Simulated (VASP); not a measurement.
Write the native input for VASP 6.6.1 that does the following.

```yaml
Task: single point
Functional: PBE
Potentials_or_basis: VASP PAW PBE potentials, release 64 (Sb)
Cutoff: 520 eV
k_mesh: 14 × 10 × 10
Occupations: gaussian, width 0.1 eV
Spin: no spin polarisation
Dipole_correction: no
Further_INCAR_settings: ALGO = Normal; EDIFF = 1e-06; NBANDS = 12
```

The structure of Sb lies in POSCAR:

```
Sb
1.0
    3.2348970849      0.0000000000      0.0000000000
    0.0000000000      4.5722808255      0.0000000000
   -0.0098760611      0.0000000000      4.2896437983
Sb
2
Direct
    0.0000254613      0.7500000000      0.7499630618
    0.9999745387      0.2500000000      0.2500369382
```

This cell differs from its parent crystal: biaxial strain in the a-b plane: +4.0 %.

These files were run (other wordings do the same):

INCAR

```
SYSTEM = Sb
ALGO     = Normal         ! electronic algorithm
EDIFF    = 1E-6           ! SCF threshold, eV
ENCUT    = 520            ! plane-wave cutoff, eV
GGA      = PE             ! functional
ISIF     = 2              ! what is computed and relaxed
ISMEAR   = 0              ! smearing method
LASPH    = .TRUE.         ! aspherical terms in the spheres
LCHARG   = .TRUE.         ! write CHGCAR
LELF     = .TRUE.         ! ELF
LREAL    = .FALSE.        ! projectors in reciprocal space
LVHAR    = .TRUE.       
LWAVE    = .FALSE.        ! write WAVECAR
NBANDS   = 12             ! bands
NELM     = 80             ! most SCF steps
PREC     = Accurate       ! precision mode
SIGMA    = 0.1            ! smearing width, eV
```

KPOINTS

```
k-points
0
G
  14 10 10
  0 0 0
```

Potentials or basis: VASP PAW PBE potentials, release 64 (Sb).

Launch:

```sh
$ cat potpaw_PBE.64/Sb/POTCAR > POTCAR
$ mpirun -np 1 vasp_std > vasp.out
```

It gave:

```json
{
  "Pressure": "-2.6 GPa",
  "Band gap on the k mesh": "zero (bands 5 and 6 overlap by 7.60 eV)"
}
```

Caveat: the cell differs from its parent crystal (biaxial strain in the a-b plane: +4.0 %); spin-orbit coupling is left out, which moves the levels of the heavy elements.

Wall time 54 s on 1 thread of Intel(R) Xeon(R) 6975P-C (Granite Rapids), on a shared host, peak memory 0.39 GiB.
